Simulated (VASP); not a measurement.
# SiB2 (R3m) in VASP: further runs

The runs below take SiB2 through single point, with PBE.

Program: VASP 6.6.1. These are calculated values, not measurements. Logs are shortened: lines on timing, memory, paths and dates and some standing lists are left out, and cuts for length are marked.

### Step 1. The cell of the first run

The structure is trigonal, space group R3m (No. 160). The conventional cell has a = 6.399 Å, b = 6.399 Å, c = 13.547 Å, α = 90.00°, β = 90.00°, γ = 120.00°. Within 2.7 Å of Si (site symmetry 3m) lie 3 B at 2.07 Å and 3 Si at 2.60 Å. Si (site symmetry 3m) has 4 B at 1.98 to 2.08 Å within 2.6 Å. Within 2.7 Å of Si (site symmetry m) lie 4 B at 2.05 to 2.21 Å and 1 Si at 2.60 Å. B (site symmetry m) has 4 B at 1.72 to 1.85 Å and 2 Si at 2.05 to 2.07 Å within 2.3 Å. Within 2.3 Å of B (site symmetry m) lie 3 B at 1.76 to 1.85 Å and 3 Si at 1.98 to 2.21 Å. Within 2.9 Å of B (site symmetry 3m) lie 4 Si at 2.08 Å and 3 B at 2.88 Å. B (site symmetry m) has 5 B at 1.68 to 1.76 Å within 2.2 Å.

### Step 2. Single point, PBE

INCAR

```
ALGO = Normal
EDIFF = 1E-6
ENCUT = 520
GGA = PE
ISIF = 2
ISMEAR = 0
LASPH = T
LCHARG = F
LREAL = Auto
LWAVE = F
NBANDS = 38
NELM = 80
PREC = Accurate
SIGMA = 0.2
```

KPOINTS

```
k-points
0
Gamma
  3 3 3
```

POSCAR

```
SiB2
1.0
    3.1995441766      1.8472576899      4.5157154089
   -3.1995441766      1.8472576899      4.5157154089
    0.0000000000     -3.6945153851      4.5157154067
Si B
5 10
Direct
    0.7332684858      0.7332684858      0.7332684858
    0.3414887419      0.3414887419      0.3414887419
    0.7217481218      0.1879415946      0.7217481218
    0.7217481218      0.7217481218      0.1879415946
    0.1879415946      0.7217481218      0.7217481218
    0.8757397934      0.3328462811      0.8757397934
    0.3328462811      0.8757397934      0.8757397934
    0.8757397934      0.8757397934      0.3328462811
    0.1367206868      0.6604207430      0.1367206868
    0.1367206868      0.1367206868      0.6604207430
    0.6604207430      0.1367206868      0.1367206868
    0.4948203982      0.4948203982      0.4948203982
    0.1808945772      0.1808945772      0.9190073971
    0.9190073971      0.1808945772      0.1808945772
    0.1808945772      0.9190073971      0.1808945772
```

Potentials or basis: VASP PAW PBE potentials, release 64 (Si, B).

Run with:

```bash
$ cat potpaw_PBE.64/Si/POTCAR potpaw_PBE.64/B/POTCAR > POTCAR
$ mpirun -np 1 vasp_std > vasp.out
```

OUTCAR:

```text
EDIFF = 1E-6
   ENCUT = 520
   GGA = PE
   ISIF = 2
   ISMEAR = 0
   LASPH = T
   LREAL = Auto
   NELM = 80
   PREC = Accurate

 ion  position               nearest neighbor table
   1  0.733  0.733  0.733-   6 2.07   7 2.07   8 2.07   4 2.60   5 2.60   3 2.60
   2  0.341  0.341  0.341-   9 1.98  11 1.98  10 1.98  12 2.08
   3  0.722  0.188  0.722-   6 2.05  12 2.08  10 2.21  11 2.21   1 2.60   5 2.98   4 2.98
   4  0.722  0.722  0.188-   8 2.05  12 2.08  11 2.21   9 2.21   1 2.60   3 2.98   5 2.98
   5  0.188  0.722  0.722-   7 2.05  12 2.08  10 2.21   9 2.21   1 2.60   3 2.98   4 2.98
   6  0.876  0.333  0.876-  13 1.72  14 1.72  10 1.85  11 1.85   3 2.05   1 2.07
   7  0.333  0.876  0.876-  13 1.72  15 1.72  10 1.85   9 1.85   5 2.05   1 2.07
   8  0.876  0.876  0.333-  14 1.72  15 1.72   9 1.85  11 1.85   4 2.05   1 2.07
   9  0.137  0.660  0.137-  15 1.76   8 1.85   7 1.85   2 1.98   4 2.21   5 2.21
  10  0.137  0.137  0.660-  13 1.76   7 1.85   6 1.85   2 1.98   5 2.21   3 2.21
  11  0.660  0.137  0.137-  14 1.76   8 1.85   6 1.85   2 1.98   4 2.21   3 2.21
  12  0.495  0.495  0.495-   2 2.08   3 2.08   5 2.08   4 2.08
  13  0.181  0.181  0.919-  14 1.68  15 1.68   6 1.72   7 1.72  10 1.76
  14  0.919  0.181  0.181-  15 1.68  13 1.68   6 1.72   8 1.72  11 1.76
  15  0.181  0.919  0.181-  14 1.68  13 1.68   7 1.72   8 1.72   9 1.76

  LATTYP: Found a trigonal (rhomboedric) cell.
 ALAT       =     5.8344776600
 COS(alpha) =     0.3985462252

  Lattice vectors:

 A1 = (   3.1995441766,   1.8472576899,   4.5157154089)
 A2 = (  -3.1995441766,   1.8472576899,   4.5157154089)
 A3 = (   0.0000000000,  -3.6945153851,   4.5157154067)

Analysis of symmetry for initial positions (statically):
=====================================================================
 Subroutine PRICEL returns:
 Original cell was already a primitive cell.

 Routine SETGRP: Setting up the symmetry group for a
 trigonal (rhombohedral) supercell.

 Subroutine GETGRP returns: Found  6 space group operations
 (whereof  6 operations were pure point group operations)
 out of a pool of 12 trial point group operations.

The static configuration has the point symmetry C_3v.

Analysis of symmetry for dynamics (positions and initial velocities):
=====================================================================
 Subroutine PRICEL returns:
 Original cell was already a primitive cell.

 Routine SETGRP: Setting up the symmetry group for a
 trigonal (rhombohedral) supercell.

[... 127 lines left out ...]
   EFERMI_NEDOS =   21; number of points for ismear=-14 and -15
   IALGO  =     38    algorithm
   IMIX   =      4    mixing-type and parameters
     AMIX     =   0.40;   BMIX     =  1.00
     AMIX_MAG =   1.60;   BMIX_MAG =  1.00
  volume/ion in A,a.u.               =      10.68        72.04
  Fermi-wavevector in a.u.,A,eV,Ry     =   1.110624  2.098775 16.782589  1.233486
  Thomas-Fermi vector in A             =   2.247178
   LORBIT       =      0    0 simple, 1 ext, 2 COOP (PROOUT), +10 PAW based schemes
   GGA     = PE    functional components
   LHFCALC =     F    Hartree Fock is set to
   AEXX    =    0.0000 exact exchange contribution
   IVDW    =     0    specifies the selected vdW correction
   LEPSILON=     F    determine dielectric tensor
   LRPA    =     F    only Hartree local field effects (RPA)
 non-spin polarized calculation
 Gauss-broadening in eV      SIGMA  =   0.20
  energy-cutoff  :      520.00
  volume of cell :      160.14
 maximum number of plane-waves:      4340
 NGX is ok and might be reduce to    48

 number of electron      50.0000000 magnetization

 Free energy of the ion-electron system (eV)
  ---------------------------------------------------
  ext. energy  EPLUGINS =         0.00000000
  ---------------------------------------------------
  free energy    TOTEN  =       -87.93526823 eV

  energy without entropy =      -87.86387933  energy(sigma->0) =      -87.89957378

 E-fermi :   6.7355     XC(G=0): -10.8627

 val. band max:        6.5786482442   @ k =  -0.3333   0.3333   0.3333
 cond. band min:       6.7846993075   @ k =  -0.3333   0.3333   0.0000
 fundamental gap:      0.2060510633
 Fermi energy:         6.7354653694

 k-point     1 :       0.0000    0.0000    0.0000
  band No.  band energies     occupation
      1      -8.6147      2.00000
      2      -4.7612      2.00000
      3      -4.6181      2.00000
      4      -4.6181      2.00000
      5      -2.2264      2.00000
      6      -1.8558      2.00000
[... 229 lines left out ...]
     36      11.9172      0.00000
     37      12.3551      0.00000
 [bands above 37 left out]

------------------------ aborting loop because EDIFF is reached ----------------------------------------

  FORCE on cell =-STRESS in cart. coord.  units (eV):
  Direction    XX          YY          ZZ          XY          YZ          ZX
  --------------------------------------------------------------------------------------
  -------------------------------------------------------------------------------------
  Total        0.1300372      0.1300372      0.3089312      0.0000000     -0.0000000     -0.0000000
  in kB        1.3010225      1.3010225      3.0908573      0.0000000     -0.0000000     -0.0000000
  external PRESSURE =       1.8976341 kB  Pullay stress =       0.0000000 kB

 VOLUME and BASIS-vectors are now :
 -----------------------------------------------------------------------------
  energy-cutoff  :      520.00
  volume of cell :      160.14
      direct lattice vectors                 reciprocal lattice vectors
     3.199544177  1.847257690  4.515715409     0.156272260  0.090223831  0.073816285
    -3.199544177  1.847257690  4.515715409    -0.156272260  0.090223831  0.073816285
     0.000000000 -3.694515385  4.515715407     0.000000000 -0.180447663  0.073816284

 POSITION                                       TOTAL-FORCE (eV/Angst)
 -----------------------------------------------------------------------------------
      0.00000     -0.00000      9.93370         0.000000     -0.000000      0.017486
      0.00000     -0.00000      4.62620         0.000000     -0.000000      0.003308
      1.70794     -0.98608      7.36711        -0.007168      0.004138     -0.000124
      0.00000      1.97216      7.36711         0.000000     -0.008276     -0.000124
     -1.70794     -0.98608      7.36711         0.007168      0.004138     -0.000124
      1.73701     -1.00286      9.41222        -0.008914      0.005146     -0.020388
     -1.73701     -1.00286      9.41222         0.008914      0.005146     -0.020388
      0.00000      2.00573      9.41222         0.000000     -0.010293     -0.020388
     -1.67560      0.96741      4.21706         0.013550     -0.007823     -0.004508
      0.00000     -1.93482      4.21706         0.000000      0.015646     -0.004508
      1.67560      0.96741      4.21706        -0.013550     -0.007823     -0.004508
      0.00000     -0.00000      6.70340         0.000000     -0.000000      0.002053
      0.00000     -2.72697      5.78371         0.000000      0.028323      0.017404
      2.36162      1.36348      5.78371        -0.024528     -0.014161      0.017404
     -2.36162      1.36348      5.78371         0.024528     -0.014161      0.017404
 -----------------------------------------------------------------------------------
    total drift:                                0.000000      0.000000      0.002356

  FREE ENERGIE OF THE ION-ELECTRON SYSTEM (eV)
  ---------------------------------------------------
  free  energy   TOTEN  =       -87.9352682327 eV

  energy  without entropy=      -87.8638793296  energy(sigma->0) =      -87.89957378
```

OSZICAR:

```text
N       E                     dE             d eps       ncg     rms          rms(c)
DAV:   1     0.108209785254E+03    0.10821E+03   -0.21487E+04   456   0.116E+03
DAV:   2    -0.851905606537E+02   -0.19340E+03   -0.18212E+03   568   0.199E+02
DAV:   3    -0.954953289592E+02   -0.10305E+02   -0.10055E+02   592   0.419E+01
DAV:   4    -0.956530726620E+02   -0.15774E+00   -0.15724E+00   568   0.549E+00
DAV:   5    -0.956559665781E+02   -0.28939E-02   -0.28918E-02   578   0.691E-01    0.144E+01
DAV:   6    -0.883665895465E+02    0.72894E+01   -0.16168E+01   534   0.174E+01    0.801E+00
DAV:   7    -0.879937892346E+02    0.37280E+00   -0.45083E+00   576   0.804E+00    0.318E+00
DAV:   8    -0.879427882248E+02    0.51001E-01   -0.20856E-01   570   0.190E+00    0.141E+00
DAV:   9    -0.879349113017E+02    0.78769E-02   -0.34290E-02   576   0.857E-01    0.249E-01
DAV:  10    -0.879351902373E+02   -0.27894E-03   -0.46044E-03   556   0.320E-01    0.128E-01
DAV:  11    -0.879352313491E+02   -0.41112E-04   -0.56887E-04   568   0.114E-01    0.501E-02
DAV:  12    -0.879352623460E+02   -0.30997E-04   -0.11599E-04   532   0.465E-02    0.184E-02
DAV:  13    -0.879352676866E+02   -0.53406E-05   -0.10493E-05   560   0.156E-02    0.583E-03
DAV:  14    -0.879352682327E+02   -0.54602E-06   -0.14861E-06   370   0.596E-03
   1 F= -.87935268E+02 E0= -.87899574E+02  d E =-.713889E-01
```

It took 97 s on 1 thread of Oxide Virtual Turin-like, shared host; peak memory 0.27 GiB.

What came out:

* Free energy: -87.9353 eV
* Pressure: 0.2 GPa
* Largest force: 0.033 eV/Å
* Band gap on the k mesh: zero (bands 25 and 26 overlap by 1.57 eV)

Forces on the atoms (eV/Å):
```
Si   0.000  0.000  0.017
Si   0.000  0.000  0.003
Si  -0.007  0.004  0.000
Si   0.000 -0.008  0.000
Si   0.007  0.004  0.000
B   -0.009  0.005 -0.020
B    0.009  0.005 -0.020
B    0.000 -0.010 -0.020
B    0.014 -0.008 -0.005
B    0.000  0.016 -0.005
B   -0.014 -0.008 -0.005
B    0.000  0.000  0.002
B    0.000  0.028  0.017
B   -0.025 -0.014  0.017
B    0.025 -0.014  0.017
```

Stress tensor (GPa, compression positive):
```
0.13 0.00 0.00
0.00 0.13 0.00
0.00 0.00 0.31
```

Caveat: the k points lie up to 0.41 Å⁻¹ apart, too coarse for converged energies and pressures of a metal.

(Continued in part 2 of 2.)

The gap in the log of VASP goes by the Fermi energy; the results here count the filled bands.